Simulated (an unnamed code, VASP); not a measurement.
## One calculation of PtSeO, two programs

```
Pt O Se
1.0
     3.26601    0.00000    0.00000
    -1.63301    2.82845    0.00000
     0.00000    0.00000   29.29638
Pt O Se
1 1 1
Cartesian
  0.0000 0.0000 9.1400
  0.0000 1.8856 10.1697
  1.6330 0.9428 7.6904
```

Change from the starting cell: hydrostatic strain -5.0%.

Alike in both runs: task single point; functional HSE06; k mesh 6 × 6 × 1; no spin polarisation.

|  | VASP | unnamed code |
| --- | --- | --- |
| version | VASP 6.6.1 | unnamed code |
| potentials or method | VASP PAW PBE potentials, release 64 (Pt, O, Se) | plane waves, PAW |
| plane-wave cutoff (eV) | 520 | 420 |
| occupations | gaussian, width 0.01 eV | fixed |
| valence electrons in the cell | 22 | 40 |

|  | VASP | unnamed code | unnamed code less VASP |
| --- | --- | --- | --- |
| gap on the k mesh at the Fermi level (eV) | 1.68 | 1.69 | +0.011 |
| rms of the force components (eV/Å) | 0.179 | 0.196 | +0.0167 |

Atom by atom the forces differ by 0.017 eV/Å (rms over components). VASP's potentials hold 22 valence electrons a cell and the unnamed code's 40, so a difference there can come from the potentials and not from the codes. The unnamed code's warnings: stress exchange threshold loose, stress scf threshold loose, xc potential rough in thin density.

Spin-orbit coupling is off throughout.

How long it took:

|  | VASP | unnamed code |
| --- | --- | --- |
| wall time | not given | 95 s |
| run on | 1 core | 4 threads |
| processor | AMD EPYC 9R45 (Zen 5) | AMD EPYC 7R43 (Zen 3) |
| launch command | `mpirun -np 1 vasp_std > vasp.out` | `dft run input.yaml --threads 4 --pin off --max-ram 5529MiB --backend cpu --events-out ev --progress --plain --runs-dir out` |

Each run was timed once on a shared host, so it is rough. A run may also have computed things that aren't shown. The unnamed code was a development build.
